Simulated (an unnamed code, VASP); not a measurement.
**Two plane-wave programs on SiC**

```
Si C
1.0
     5.88904    0.00000    0.00000
     0.00000    3.35314    0.00000
     0.00000    0.00000    3.17497
Si C
4 4
Direct
  0.75000 0.00000 0.35541
  0.00000 0.50000 0.00000
  0.25000 0.00000 0.64459
  0.50000 0.50000 0.00000
  0.75000 0.50000 0.64459
  0.00000 0.00000 0.00000
  0.25000 0.50000 0.35541
  0.50000 0.00000 0.00000
```

Alike in both runs: task relaxation of cell and atoms; functional PBE; k mesh 4 × 6 × 6; occupations gaussian, width 0.1 eV; no spin polarisation.

|  | VASP | unnamed code |
| --- | --- | --- |
| version | VASP 6.6.1 | unnamed code |
| potentials or method | VASP PAW PBE potentials, release 64 (Si, C) | scalar-relativistic, plane waves, PAW |
| plane-wave cutoff (eV) | 600 | 420 |
| valence electrons in the cell | 32 | 32 |

VASP gave:

| Item | Value |
| --- | --- |
| gap on the k mesh at the Fermi level, each at its own relaxed structure (eV) | none |
| relaxed volume (Å³/atom) | 8.34 |
| relaxed length of the cell vector where the two differ most in proportion (Å) | 5.759 |

Question: What did the unnamed code give for the same quantities?

Answer: gap on the k mesh at the Fermi level, each at its own relaxed structure (eV): none; relaxed volume (Å³/atom): 8.32; relaxed length of the cell vector where the two differ most in proportion (Å): 5.753.

A gap of «none» marks a metal or a gap that the smearing closes.

Time and hardware:

- unnamed code: 39 s of wall time on 1 thread of an Arm Neoverse V2, started by `dft run input.yaml --threads 1 --pin off --max-ram 2560MiB --backend cpu --events-out ev --progress --plain --runs-dir out`.

Each time is that of a single run on a host shared with other jobs, which can slow it. The unnamed code's time covers its whole relaxation, of 10 steps. The unnamed code was a development build.
